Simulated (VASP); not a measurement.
# MgSi3N (Pm-3m) in VASP: notebook, part 2 of 2

VASP 6.6.1. The steps go on from the part before.

### Step 3. Single point, PBE, collinear spin, ferromagnetic start

INCAR

```
SYSTEM = MgSi3N
ALGO = Normal
EDIFF = 1E-6
ENCUT = 600
GGA = PE
GGA_COMPAT = .FALSE.
ISIF = 2
ISMEAR = 0
ISPIN = 2
LASPH = .TRUE.
LCHARG = .FALSE.
LORBIT = 11
LREAL = .FALSE.
LWAVE = .FALSE.
MAGMOM = 0 0 0 0 1
NBANDS = 22
NELM = 200
PREC = Accurate
SIGMA = 0.1
```

KPOINTS

```
k-points
0
G
  4 4 4
  0 0 0
```

POSCAR

```
MgSi3N
1.0
    4.1564105385      0.0000000000      0.0000000000
    0.0000000000      4.1564105385      0.0000000000
    0.0000000000      0.0000000000      4.1564105385
Mg Si N
1 3 1
Direct
    0.0000000000      0.0000000000      0.0000000000
    0.0000000000      0.5000000000      0.5000000000
    0.5000000000      0.0000000000      0.5000000000
    0.5000000000      0.5000000000      0.0000000000
    0.5000000000      0.5000000000      0.5000000000
```

Potentials or basis: VASP PAW PBE potentials, release 64 (Mg, Si, N).

Command:

```
cat potpaw_PBE.64/Mg/POTCAR potpaw_PBE.64/Si/POTCAR potpaw_PBE.64/N/POTCAR > POTCAR
mpirun -np 1 vasp_std > vasp.out
```

OUTCAR:

```text
SYSTEM = MgSi3N
   EDIFF = 1E-6
   ENCUT = 600
   GGA = PE
   ISIF = 2
   ISMEAR = 0
   ISPIN = 2
   LASPH = .TRUE.
   LORBIT = 11
   LREAL = .FALSE.
   NELM = 200
   PREC = Accurate

 ion  position               nearest neighbor table
   1  0.000  0.000  0.000-   2 2.94   3 2.94   4 2.94   2 2.94   3 2.94   2 2.94   4 2.94   2 2.94
                             3 2.94   4 2.94   3 2.94   4 2.94
   2  0.000  0.500  0.500-   5 2.08   5 2.08   4 2.94   1 2.94   1 2.94   4 2.94   1 2.94   3 2.94
                             1 2.94   3 2.94   4 2.94   3 2.94   4 2.94   3 2.94
   3  0.500  0.000  0.500-   5 2.08   5 2.08   4 2.94   1 2.94   1 2.94   4 2.94   2 2.94   4 2.94
                             2 2.94   4 2.94   1 2.94   2 2.94   1 2.94   2 2.94
   4  0.500  0.500  0.000-   5 2.08   5 2.08   3 2.94   1 2.94   2 2.94   3 2.94   2 2.94   1 2.94
                             3 2.94   3 2.94   1 2.94   2 2.94   2 2.94   1 2.94
   5  0.500  0.500  0.500-   2 2.08   3 2.08   4 2.08   4 2.08   3 2.08   2 2.08

  LATTYP: Found a simple cubic cell.
 ALAT       =     4.1564105385

  Lattice vectors:

 A1 = (   4.1564105385,   0.0000000000,   0.0000000000)
 A2 = (   0.0000000000,   4.1564105385,   0.0000000000)
 A3 = (   0.0000000000,   0.0000000000,   4.1564105385)

Analysis of symmetry for initial positions (statically):
=====================================================================
 Subroutine PRICEL returns:
 Original cell was already a primitive cell.

 Routine SETGRP: Setting up the symmetry group for a
 simple cubic supercell.

 Subroutine GETGRP returns: Found 48 space group operations
 (whereof 48 operations were pure point group operations)
 out of a pool of 48 trial point group operations.

The static configuration has the point symmetry O_h .

Analysis of symmetry for dynamics (positions and initial velocities):
=====================================================================
 Subroutine PRICEL returns:
 Original cell was already a primitive cell.

 Routine SETGRP: Setting up the symmetry group for a
 simple cubic supercell.

 Subroutine GETGRP returns: Found 48 space group operations
[... 163 lines left out ...]

 spin component 1

 k-point     1 :       0.0000    0.0000    0.0000
  band No.  band energies     occupation
      1      -9.7050      1.00000
      2      -0.7979      1.00000
      3       0.3218      1.00000
      4       0.3218      1.00000
      5       0.3218      1.00000
      6       2.7147      1.00000
[... 229 lines left out ...]
     20      17.5236      0.00000
     21      19.0488      0.00000
 Fermi energy:         7.5425782689

 spin component 2

 k-point     1 :       0.0000    0.0000    0.0000
  band No.  band energies     occupation
      1      -9.7045      1.00000
      2      -0.7974      1.00000
      3       0.3221      1.00000
      4       0.3221      1.00000
      5       0.3221      1.00000
      6       2.7149      1.00000
[... 229 lines left out ...]
     20      17.5239      0.00000
     21      19.0457      0.00000
 [bands above 21 left out]

------------------------ aborting loop because EDIFF is reached ----------------------------------------

  FORCE on cell =-STRESS in cart. coord.  units (eV):
  Direction    XX          YY          ZZ          XY          YZ          ZX
  --------------------------------------------------------------------------------------
  -------------------------------------------------------------------------------------
  Total        0.0029076      0.0029076      0.0029076      0.0000000     -0.0000000      0.0000000
  in kB        0.0648774      0.0648774      0.0648774      0.0000000     -0.0000000      0.0000000
  external PRESSURE =       0.0648774 kB  Pullay stress =       0.0000000 kB

 VOLUME and BASIS-vectors are now :
 -----------------------------------------------------------------------------
  energy-cutoff  :      600.00
  volume of cell :       71.81
      direct lattice vectors                 reciprocal lattice vectors
     4.156410539  0.000000000  0.000000000     0.240592211  0.000000000  0.000000000
     0.000000000  4.156410539  0.000000000     0.000000000  0.240592211  0.000000000
     0.000000000  0.000000000  4.156410539     0.000000000  0.000000000  0.240592211

 POSITION                                       TOTAL-FORCE (eV/Angst)
 -----------------------------------------------------------------------------------
      0.00000      0.00000      0.00000         0.000000      0.000000      0.000000
      0.00000      2.07821      2.07821         0.000000      0.000000      0.000000
      2.07821      0.00000      2.07821         0.000000      0.000000      0.000000
      2.07821      2.07821      0.00000         0.000000      0.000000      0.000000
      2.07821      2.07821      2.07821         0.000000      0.000000      0.000000
 -----------------------------------------------------------------------------------
    total drift:                                0.000000      0.000000      0.000000

  FREE ENERGIE OF THE ION-ELECTRON SYSTEM (eV)
  ---------------------------------------------------
  free  energy   TOTEN  =       -23.0444711997 eV

  energy  without entropy=      -23.0230278855  energy(sigma->0) =      -23.03374954

 total charge

# of ion       s       p       d       tot
------------------------------------------
    1        0.172   0.152   0.029   0.353
    2        0.853   0.654   0.000   1.507
    3        0.853   0.654   0.000   1.507
    4        0.853   0.654   0.000   1.507
    5        1.287   2.400   0.000   3.687
--------------------------------------------------
tot          4.018   4.514   0.029   8.561

 magnetization (x)

# of ion       s       p       d       tot
------------------------------------------
    1        0.000   0.000   0.000   0.000
    2        0.000   0.000   0.000   0.000
    3        0.000   0.000   0.000   0.000
    4        0.000   0.000   0.000   0.000
    5        0.000   0.000   0.000   0.000
--------------------------------------------------
tot          0.000   0.000   0.000   0.000
```

OSZICAR:

```text
N       E                     dE             d eps       ncg     rms          rms(c)
DAV:   1     0.479533963118E+02    0.47953E+02   -0.84898E+03   888   0.824E+02
DAV:   2    -0.202093721874E+02   -0.68163E+02   -0.62996E+02  1098   0.145E+02
DAV:   3    -0.246395988564E+02   -0.44302E+01   -0.43561E+01  1158   0.347E+01
DAV:   4    -0.246752490919E+02   -0.35650E-01   -0.35636E-01  1056   0.347E+00
DAV:   5    -0.246755631168E+02   -0.31402E-03   -0.31402E-03  1138   0.333E-01    0.970E+00
DAV:   6    -0.233045508260E+02    0.13710E+01   -0.62023E+00  1096   0.186E+01    0.518E+00
DAV:   7    -0.230724155265E+02    0.23214E+00   -0.17509E+00   984   0.698E+00    0.238E+00
DAV:   8    -0.230497843220E+02    0.22631E-01   -0.12494E-01  1018   0.202E+00    0.982E-01
DAV:   9    -0.230448014972E+02    0.49828E-02   -0.12956E-02  1106   0.636E-01    0.256E-01
DAV:  10    -0.230445206012E+02    0.28090E-03   -0.13813E-03  1112   0.174E-01    0.161E-01
DAV:  11    -0.230444952232E+02    0.25378E-04   -0.16765E-04  1062   0.662E-02    0.508E-02
DAV:  12    -0.230444717204E+02    0.23503E-04   -0.36246E-05  1090   0.421E-02    0.124E-02
DAV:  13    -0.230444711997E+02    0.52069E-06   -0.81036E-06  1060   0.145E-02
   1 F= -.23044471E+02 E0= -.23033750E+02  d E =-.214433E-01  mag=     0.0007
```

It took 30 s on 1 thread of Intel Xeon 8481C, shared host; peak memory 0.25 GiB.

Results:

| Quantity | Value |
| --- | --- |
| Free energy | -23.0445 eV |
| Pressure | 0.0 GPa |
| Net moment | 0.00 μB per cell |
| Valence electrons inside the program's atomic spheres | Mg 0.35; Si 1.51; N 3.69 |

Levels at points of the mesh, in eV from the Fermi level:
Spin up:
```
           k point  band 6  band 7  band 8  band 9  band 10  band 11  band 12  band 13
(0.00, 0.00, 0.00)   -4.83   -4.83    0.25    0.25     0.25     2.47     2.47     2.47
(0.50, 0.00, 0.00)   -3.99   -2.68   -1.29   -1.29    -0.74     1.52     1.52     1.73
(0.50, 0.50, 0.00)   -5.06   -1.64   -1.64   -0.55    -0.55     1.69     1.69     2.98
(0.50, 0.50, 0.50)   -4.87   -4.87   -1.45    0.18     0.18     0.18     2.93     5.49
```
Spin down:
```csv
k point,band 5,band 6,band 7,band 8,band 9,band 10,band 11,band 12,band 13,band 14
"(0.00, 0.00, 0.00)",-7.22,-4.83,-4.83,0.25,0.25,0.25,2.47,2.47,2.47,4.45
"(0.50, 0.00, 0.00)",-6.83,-3.99,-2.68,-1.29,-1.29,-0.74,1.52,1.52,1.73,3.74
"(0.50, 0.50, 0.00)",-5.78,-5.06,-1.64,-1.64,-0.55,-0.55,1.69,1.69,2.98,3.81
"(0.50, 0.50, 0.50)",-4.87,-4.87,-4.87,-1.45,0.18,0.18,0.18,2.93,5.49,5.49
```

Caveat: the k points lie up to 0.38 Å⁻¹ apart.

### Step 4. Relaxation of cell and atoms, PBE

This run uses another cell than the first one, of 15.30 Å³/atom.

INCAR

```
SYSTEM = MgSi3N
PREC = Accurate ; ENCUT = 600
EDIFF = 1E-7 ; ISMEAR = 0
SIGMA = 0.1 ; LREAL = .False.
LASPH = .True. ; NELM = 120
ALGO = Normal ; ISIF = 3
LWAVE = .False. ; LCHARG = .False.
GGA = PE ; IBRION = 2
NSW = 90 ; EDIFFG = -0.04
GGA_COMPAT = .False. ; NELMIN = 4
```

KPOINTS

```
regular mesh
0
Gamma
  4 4 4
  0 0 0
```

POSCAR: that of step 3 with these lines changed.

```diff
@@ -2,5 +2,5 @@
 1.0
-    4.1564105385      0.0000000000      0.0000000000
-    0.0000000000      4.1564105385      0.0000000000
-    0.0000000000      0.0000000000      4.1564105385
+    4.2448332300      0.0000000000      0.0000000000
+    0.0000000000      4.2448332300      0.0000000000
+    0.0000000000      0.0000000000      4.2448332300
 Mg Si N
```

Potentials or basis: VASP PAW PBE potentials, release 64 (Mg, Si, N).

Command:

```
cat potpaw_PBE.64/Mg/POTCAR potpaw_PBE.64/Si/POTCAR potpaw_PBE.64/N/POTCAR > POTCAR
mpirun -np 1 vasp_std > vasp.out
```

OUTCAR:

```text
SYSTEM = MgSi3N
   PREC = Accurate
   ENCUT = 600
   EDIFF = 1E-7
   ISMEAR = 0
   LREAL = .False.
   LASPH = .True.
   NELM = 120
   ISIF = 3
   GGA = PE
   IBRION = 2
   NSW = 90
   EDIFFG = -0.04
   NELMIN = 4

 ion  position               nearest neighbor table
   1  0.000  0.000  0.000-   2 3.00   3 3.00   4 3.00   2 3.00   3 3.00   2 3.00   4 3.00   2 3.00
                             3 3.00   4 3.00   3 3.00   4 3.00
   2  0.000  0.500  0.500-   5 2.12   5 2.12   4 3.00   1 3.00   1 3.00   4 3.00   1 3.00   3 3.00
                             1 3.00   3 3.00   4 3.00   3 3.00   4 3.00   3 3.00
   3  0.500  0.000  0.500-   5 2.12   5 2.12   4 3.00   1 3.00   1 3.00   4 3.00   2 3.00   4 3.00
                             2 3.00   4 3.00   1 3.00   2 3.00   1 3.00   2 3.00
   4  0.500  0.500  0.000-   5 2.12   5 2.12   3 3.00   1 3.00   2 3.00   3 3.00   2 3.00   1 3.00
                             3 3.00   3 3.00   1 3.00   2 3.00   2 3.00   1 3.00
   5  0.500  0.500  0.500-   2 2.12   3 2.12   4 2.12   4 2.12   3 2.12   2 2.12

  LATTYP: Found a simple cubic cell.
 ALAT       =     4.2448332300

  Lattice vectors:

 A1 = (   4.2448332300,   0.0000000000,   0.0000000000)
 A2 = (   0.0000000000,   4.2448332300,   0.0000000000)
 A3 = (   0.0000000000,   0.0000000000,   4.2448332300)

Analysis of symmetry for initial positions (statically):
=====================================================================
 Subroutine PRICEL returns:
[... 162 lines left out ...]
  free energy    TOTEN  =       -22.96623227 eV

  energy without entropy =      -22.94432302  energy(sigma->0) =      -22.95527764

------------------------ aborting loop because EDIFF is reached ----------------------------------------

  FORCE on cell =-STRESS in cart. coord.  units (eV):
  Direction    XX          YY          ZZ          XY          YZ          ZX
  --------------------------------------------------------------------------------------
  -------------------------------------------------------------------------------------
  Total       -2.4838827     -2.4838827     -2.4838827     -0.0000000     -0.0000000      0.0000000
  in kB      -52.0307117    -52.0307117    -52.0307117     -0.0000000     -0.0000000      0.0000000
  external PRESSURE =     -52.0307117 kB  Pullay stress =       0.0000000 kB
[... 65 lines left out ...]
--------------------------------------- Ionic step        3  -------------------------------------------

 number of electron      19.0000001 magnetization

 Free energy of the ion-electron system (eV)
  ---------------------------------------------------
  ext. energy  EPLUGINS =         0.00000000
  ---------------------------------------------------
  free energy    TOTEN  =       -23.04656422 eV

  energy without entropy =      -23.02511317  energy(sigma->0) =      -23.03583870

 E-fermi :   7.5443     XC(G=0): -10.5887

 val. band max:        7.3734492442   @ k =   0.5000   0.2500   0.2500
 cond. band min:       7.5451115941   @ k =   0.2500   0.2500   0.0000
 fundamental gap:      0.1716623499
 Fermi energy:         7.5442516945

 k-point     1 :       0.0000    0.0000    0.0000
  band No.  band energies     occupation
      1      -9.7044      2.00000
      2      -0.7965      2.00000
      3       0.3225      2.00000
      4       0.3225      2.00000
      5       0.3225      2.00000
      6       2.7168      2.00000
      7       2.7168      2.00000
      8       7.7940      0.00041
      9       7.7940      0.00041
     10       7.7940      0.00041
     11      10.0164      0.00000
     12      10.0164      0.00000
     13      10.0164      0.00000
[... 174 lines left out ...]
  FREE ENERGIE OF THE ION-ELECTRON SYSTEM (eV)
  ---------------------------------------------------
  free  energy   TOTEN  =       -23.0465642250 eV

  energy  without entropy=      -23.0251131692  energy(sigma->0) =      -23.03583870

 reached required accuracy - stopping structural energy minimisation
```

CONTCAR:

```text
MgSi3N
   1.00000000000000
     4.1562002478198332    0.0000000000000000    0.0000000000000000
    -0.0000000000000000    4.1562002478198332   -0.0000000000000000
    -0.0000000000000000   -0.0000000000000000    4.1562002478198332
  Mg              Si              N
     1     3     1
Direct
     0.0000000000000000    0.0000000000000000    0.0000000000000000
     0.0000000000000000    0.5000000000000000    0.5000000000000000
     0.5000000000000000    0.0000000000000000    0.5000000000000000
     0.5000000000000000    0.5000000000000000    0.0000000000000000
     0.5000000000000000    0.5000000000000000    0.5000000000000000

  0.00000000E+00  0.00000000E+00  0.00000000E+00
  0.00000000E+00  0.00000000E+00  0.00000000E+00
  0.00000000E+00  0.00000000E+00  0.00000000E+00
  0.00000000E+00  0.00000000E+00  0.00000000E+00
  0.00000000E+00  0.00000000E+00  0.00000000E+00
```

Wall time 54 s (1 thread of Intel Xeon 8481C, shared host); peak memory 0.21 GiB.

What came out:

| Property | Result |
| --- | --- |
| Free energy | -23.0466 eV |
| Relaxed volume | 14.36 Å³/atom |
| Relaxed cell | a = 4.156 Å, b = 4.156 Å, c = 4.156 Å, α = 90.00°, β = 90.00°, γ = 90.00° |
| Space group after relaxing (to 0.1 Å) | Pm-3m (No. 221) |
| Energy gained by relaxing | 16.1 meV/atom |
| Ionic steps | 3 |
| Pressure after relaxing | 0.0 GPa |
| Band gap on the k mesh | zero (an odd number of electrons rules out a gap without spin polarisation) |

The path:
```csv
step,energy change (eV),largest force (eV/Å),pressure (GPa),volume (Å³)
1,0.0000,0.0000,-5.20,76.49
2,-0.0784,0.0000,0.92,71.12
3,-0.0803,0.0000,0.01,71.79
```

Final structure:
```
Mg Si N
1.0
     4.15620    0.00000    0.00000
     0.00000    4.15620    0.00000
     0.00000    0.00000    4.15620
Mg Si N
1 3 1
Direct
  0.00000 0.00000 0.00000
  0.00000 0.50000 0.50000
  0.50000 0.00000 0.50000
  0.50000 0.50000 0.00000
  0.50000 0.50000 0.50000
```

Caveat: the k points lie up to 0.38 Å⁻¹ apart in the final cell, too coarse for converged energies and pressures of a metal; an odd number of electrons without spin polarisation forces a metal; a magnetic or distorted state may lie lower.

### Step 5. Overview

```csv
task,spin,cell,k mesh,gap on the mesh (eV),pressure (GPa)
relaxation of cell and atoms,off,"relaxed from a = 4.156 Å, 5 atoms",10 × 10 × 10,none,0.1
single point,"collinear, ferromagnetic start","a = 4.156 Å, 5 atoms",4 × 4 × 4,none,0.0
relaxation of cell and atoms,off,"relaxed from a = 4.245 Å, 5 atoms",4 × 4 × 4,none,0.0
```

Alike in all rows: level PBE; potentials or basis VASP PAW PBE potentials, release 64 (Mg, Si, N); cutoff (eV) 600; smearing gaussian 0.1 eV.

Caveats: some runs use coarse meshes; an odd number of electrons without spin polarisation forces a metal (at least some runs); a magnetic or distorted state may lie lower (at least some runs); the relaxation stopped at its first step, so nothing moved (at least some runs).

Total energies depend on the potentials used, so only differences within one code and one set of settings carry meaning.

The gap in the log of VASP goes by the Fermi energy; the results here count the filled bands.